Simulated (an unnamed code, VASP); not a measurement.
# BiTe2 in VASP and in the unnamed code

The input INCAR:

```
  PREC = Accurate
  ENCUT = 520
  EDIFF = 1E-7
  ISMEAR = 0
  SIGMA = 0.05
  LREAL = False
  LASPH = True
  NELM = 80
  ALGO = Normal
  ISIF = 2
  LWAVE = False
  LCHARG = False
  LDIPOL = True
  IDIPOL = 3
  DIPOL = 0.5 0.5 0.500
  GGA = PS
  NBANDS = 36
```

KPOINTS

```
Automatic mesh
0
Gamma
  4 4 1
```

The input POSCAR:

```
BiTe2
1.0
    4.3808388080      0.0000000000      0.0000000000
   -2.1904194040      3.7939176976      0.0000000000
    0.0000000000      0.0000000000     25.1077656495
Te Bi
4 2
Direct
    0.6666666667      0.3333333333      0.2987123627
    0.3333333333      0.6666666667      0.4476575435
    0.6666666667      0.3333333333      0.5523424565
    0.3333333333      0.6666666667      0.7012876373
    0.0000000000      0.0000000000      0.3790161249
    0.0000000000      0.0000000000      0.6209838751
```

Input for the unnamed code:

```yaml
crystal:
  lattice:
    - [4.380838808, 0.0, 0.0]
    - [-2.190419404, 3.7939176976, 0.0]
    - [0.0, 0.0, 25.1077656495]
  atoms:
    - { symbol: Te, position: [0.6666666667, 0.3333333333, 0.2987123627] }
    - { symbol: Bi, position: [0.0, 0.0, 0.3790161249] }
    - { symbol: Te, position: [0.3333333333, 0.6666666667, 0.4476575435] }
    - { symbol: Te, position: [0.6666666667, 0.3333333333, 0.5523424565] }
    - { symbol: Bi, position: [0.0, 0.0, 0.6209838751] }
    - { symbol: Te, position: [0.3333333333, 0.6666666667, 0.7012876373] }
basis:
  ecutwfc: 420
kpoints:
  mp_grid: { grid: [4, 4, 1] }
hamiltonian:
  xc: pbesol
scf:
  occupations: { method: gaussian, width: 0.05 }
output:
  forces: true
  stress: true
  eigenvalues: true
efield:
  axis: 3
  dipole_correction: true
  ramp_width: 0.04
```

Alike in both runs: task single point; functional PBEsol; k mesh 4 × 4 × 1; occupations gaussian, width 0.05 eV; no spin polarisation.

|  | VASP | unnamed code |
| --- | --- | --- |
| version | VASP 6.6.1 | unnamed code |
| potentials or method | VASP PAW PBE potentials, release 64 (Te, Bi_d) | scalar-relativistic, plane waves, PAW |
| plane-wave cutoff (eV) | 520 | 420 |
| valence electrons in the cell | 54 | 94 |

```csv
,VASP,unnamed code,unnamed code less VASP
gap on the k mesh at the Fermi level (eV),none,none,-
rms of the force components (eV/Å),0.500,0.499,-0.0012
```

VASP's potentials were made for PBE, not for PBEsol. A gap of «none» marks a metal or a gap that the smearing closes. VASP's potentials hold 54 valence electrons a cell and the unnamed code's 94, so a difference there can come from the potentials and not from the codes.

The k mesh is coarse, so the values compare programs but aren't converged. Spin-orbit coupling is off throughout.

How long it took:

- unnamed code: 14 s of wall time on 1 thread of an AMD EPYC 7R43 (Zen 3), started by `dft run input.yaml --threads 1 --pin off --max-ram 2560MiB --backend cpu --events-out ev --progress --plain --runs-dir out`.

Each time is that of a single run on a host shared with other jobs, which can slow it. A time includes anything else that the run computed. The unnamed code was a development build. These times show the scale of the cost.
